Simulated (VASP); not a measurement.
# Te2W (r.aso) in VASP: single point with PBEsol

Aim: the single point of Te2W (r.aso) with PBEsol.

Everything below comes from runs of VASP 6.6.1. Logs are shortened: lines on timing, memory, paths and dates and some standing lists are left out, and cuts for length are marked.

## 1. The cell of the first run

The cell holds a slab with vacuum, 3 atoms: a = 3.525 Å, b = 3.525 Å, c = 24.720 Å, α = 90.00°, β = 90.00°, γ = 120.00°.

## 2. Single point, PBEsol, non-collinear spin, zero start, spin-orbit coupling

The input, INCAR:

```
ALGO = Normal ; DIPOL = 0.5 0.5 0.380
EDIFF = 1E-6 ; ENCUT = 400
GGA = PS ; GGA_COMPAT = False
IDIPOL = 3 ; ISIF = 2
ISMEAR = 0 ; LASPH = True
LCHARG = False ; LDIPOL = True
LMAXMIX = 4 ; LORBIT = 11
LORBMOM = True ; LREAL = False
LSORBIT = True ; LWAVE = False
MAGMOM = 0 0 0 0 0 0 0 0 0 ; NBANDS = 39
NELM = 200 ; NELMDL = -8
PREC = Accurate ; SIGMA = 0.04
```

The input, KPOINTS:

```
k-points
0
Gamma
  12 12 1
```

The input, POSCAR:

```
Te2W
1.0
    3.5248774977      0.0000000000      0.0000000000
   -1.7624387488      3.0526334582      0.0000000000
    0.0000000000      0.0000000000     24.7200000000
Te W
2 1
Direct
    0.6666666667      0.3333333333      0.3069340952
    0.6666666667      0.3333333333      0.4522832528
    0.3333333333      0.6666666667      0.3795529864
```

Potentials or basis: VASP PAW PBE potentials, release 64 (Te, W_sv).

Command:

```
$ cat potpaw_PBE.64/Te/POTCAR potpaw_PBE.64/W_sv/POTCAR > POTCAR
$ mpirun -np 1 vasp_ncl > vasp.out
```

OUTCAR:

```text
EDIFF = 1E-6
   ENCUT = 400
   GGA = PS
   ISIF = 2
   ISMEAR = 0
   LASPH = True
   LORBIT = 11
   LREAL = False
   LSORBIT = True
   NELM = 200
   NELMDL = -8
   PREC = Accurate

 ion  position               nearest neighbor table
   1  0.667  0.333  0.307-   3 2.71   3 2.71   3 2.71   2 3.59
   2  0.667  0.333  0.452-   3 2.72   3 2.72   3 2.72   1 3.59
   3  0.333  0.667  0.380-   1 2.71   1 2.71   1 2.71   2 2.72   2 2.72   2 2.72

  LATTYP: Found a hexagonal cell.
 ALAT       =     3.5248774977
 C/A-ratio  =     7.0130096765

  Lattice vectors:

 A1 = (   3.5248774977,   0.0000000000,   0.0000000000)
 A2 = (  -1.7624387488,   3.0526334582,   0.0000000000)
 A3 = (   0.0000000000,   0.0000000000,  24.7200000000)

Analysis of symmetry for initial positions (statically):
=====================================================================
 Subroutine PRICEL returns:
 Original cell was already a primitive cell.

 Routine SETGRP: Setting up the symmetry group for a
 hexagonal supercell.

 Subroutine GETGRP returns: Found  6 space group operations
 (whereof  6 operations were pure point group operations)
 out of a pool of 24 trial point group operations.

The static configuration has the point symmetry C_3v.

Analysis of symmetry for dynamics (positions and initial velocities):
=====================================================================
 Subroutine PRICEL returns:
 Original cell was already a primitive cell.

 Routine SETGRP: Setting up the symmetry group for a
 hexagonal supercell.

 Subroutine GETGRP returns: Found  6 space group operations
 (whereof  6 operations were pure point group operations)
 out of a pool of 24 trial point group operations.

The dynamic configuration has the point symmetry C_3v.

Analysis of structural, dynamic, and magnetic symmetry:
=====================================================================
 Subroutine PRICEL returns:
 Original cell was already a primitive cell.

 Routine SETGRP: Setting up the symmetry group for a
 hexagonal supercell.

 Subroutine GETGRP returns: Found  6 space group operations
 (whereof  6 operations were pure point group operations)
 out of a pool of 24 trial point group operations.

The overall configuration has the point symmetry C_3v.

 Subroutine INISYM returns: Found  6 space group operations
 (whereof  6 operations are pure point group operations),
 and found     1 'primitive' translations

[... 1173 lines left out ...]
     -0.00000      2.03509      9.38255         0.000000     -0.000000      0.032803
 -----------------------------------------------------------------------------------
    total drift:                                0.000000     -0.000000      0.000079

  FREE ENERGIE OF THE ION-ELECTRON SYSTEM (eV)
  ---------------------------------------------------
  free  energy   TOTEN  =       -22.0284619602 eV

  energy  without entropy=      -22.0284619602  energy(sigma->0) =      -22.02846196

 vacuum level on the upper side and lower side of the slab         3.539         3.543

 orbital moment (x)

 # of ion     p       d       tot
 ----------------------------------------
  1         0.000   0.000   0.000
  2         0.000  -0.000   0.000
  3        -0.000  -0.000  -0.000
 ----------------------------------------
            0.000   0.000   0.000

 orbital moment (y)

 # of ion     p       d       tot
 ----------------------------------------
  1         0.000  -0.000   0.000
  2        -0.000   0.000  -0.000
  3         0.000  -0.000  -0.000
 ----------------------------------------
            0.000  -0.000   0.000

 orbital moment (z)

 # of ion     p       d       tot
 ----------------------------------------
  1         0.000   0.000   0.000
  2         0.000   0.000   0.000
  3         0.000   0.000   0.000
 ----------------------------------------
            0.000   0.000   0.000

 Spin-Orbit-Coupling matrix elements

 Ion:    1  E_soc:     -0.1997408
 l=   1
     0.0000000    -0.0327256    -0.0341386
    -0.0327256     0.0000000    -0.0327256
    -0.0341386    -0.0327256     0.0000000
 l=   2
     0.0000000    -0.0000118     0.0000000    -0.0000118    -0.0001266
    -0.0000118     0.0000000    -0.0000777     0.0000487    -0.0000118
     0.0000000    -0.0000777     0.0000000    -0.0000777     0.0000000
    -0.0000118     0.0000487    -0.0000777     0.0000000    -0.0000118
    -0.0001266    -0.0000118     0.0000000    -0.0000118     0.0000000
 l=   3
     0.0000000     0.0000000     0.0000000     0.0000000     0.0000000     0.0000000     0.0000000
     0.0000000     0.0000000     0.0000000     0.0000000     0.0000000     0.0000000     0.0000000
     0.0000000     0.0000000     0.0000000     0.0000000     0.0000000     0.0000000     0.0000000
     0.0000000     0.0000000     0.0000000     0.0000000     0.0000000     0.0000000     0.0000000
[... 29 lines left out ...]
 l=   2
     0.0000000    -0.0060921     0.0000000    -0.0060921    -0.0306682
    -0.0060921     0.0000000    -0.0194668    -0.0057443    -0.0060921
     0.0000000    -0.0194668     0.0000000    -0.0194668     0.0000000
    -0.0060921    -0.0057443    -0.0194668     0.0000000    -0.0060921
    -0.0306682    -0.0060921     0.0000000    -0.0060921     0.0000000
 l=   3
     0.0000000     0.0000000     0.0000000     0.0000000     0.0000000     0.0000000     0.0000000
     0.0000000     0.0000000     0.0000000     0.0000000     0.0000000     0.0000000     0.0000000
     0.0000000     0.0000000     0.0000000     0.0000000     0.0000000     0.0000000     0.0000000
     0.0000000     0.0000000     0.0000000     0.0000000     0.0000000     0.0000000     0.0000000
     0.0000000     0.0000000     0.0000000     0.0000000     0.0000000     0.0000000     0.0000000
     0.0000000     0.0000000     0.0000000     0.0000000     0.0000000     0.0000000     0.0000000
     0.0000000     0.0000000     0.0000000     0.0000000     0.0000000     0.0000000     0.0000000

 total charge

# of ion       s       p       d       tot
------------------------------------------
    1        1.380   2.002   0.068   3.450
    2        1.380   2.001   0.068   3.449
    3        2.304   6.233   3.436  11.973
--------------------------------------------------
tot          5.065  10.236   3.572  18.873

 magnetization (x)

# of ion       s       p       d       tot
------------------------------------------
    1        0.000  -0.000   0.000  -0.000
    2        0.000   0.000   0.000   0.000
    3       -0.000  -0.000   0.000   0.000
--------------------------------------------------
tot         -0.000  -0.000   0.000  -0.000

 magnetization (y)

# of ion       s       p       d       tot
------------------------------------------
    1        0.000   0.000   0.000   0.000
    2        0.000   0.000   0.000   0.000
    3        0.000   0.000   0.000   0.000
--------------------------------------------------
tot          0.000   0.000   0.000   0.000

 magnetization (z)

# of ion       s       p       d       tot
------------------------------------------
    1        0.000   0.000   0.000   0.000
    2        0.000   0.000  -0.000   0.000
    3        0.000   0.000   0.000   0.000
--------------------------------------------------
tot          0.000   0.000   0.000   0.000
```

stdout:

```text
POSCAR found type information on POSCAR TeW
 POSCAR found :  2 types and       3 ions
 scaLAPACK will be used
 -----------------------------------------------------------------------------
|                                                                             |
|                                                                             |
|     You enforced a specific xc type in the INCAR file but a different       |
|     I HOPE YOU KNOW WHAT YOU ARE DOING!                                     |
|                                                                             |
 -----------------------------------------------------------------------------

 LDA part: xc-table for (Slater+PW92), standard interpolation
 POSCAR, INCAR and KPOINTS ok, starting setup
 FFT: planning ... GRIDC
 FFT: planning ... GRID_SOFT
 FFT: planning ... GRID
 WAVECAR not read
 entering main loop
```

Wall time 15 min (1 thread of Intel Xeon 6975P-C, shared host); peak memory 0.82 GiB.

What came out:

| Property | Result |
| --- | --- |
| Free energy | -22.0285 eV |
| Largest force | 0.122 eV/Å |
| Net moment | 0.00 μB per cell |
| Valence electrons inside the program's atomic spheres | Te 3.45; W 11.97 |

Forces on the atoms (eV/Å):
```
Te   0.000  0.000 -0.122
Te   0.000  0.000  0.089
W    0.000  0.000  0.033
```

Moments on the atoms (μB; x, y, z):
```
Te  0.00 0.00 0.00
Te  0.00 0.00 0.00
W   0.00 0.00 0.00
```

Caveat: the PAW data sets were made with another functional, which shifts forces and pressure a little.
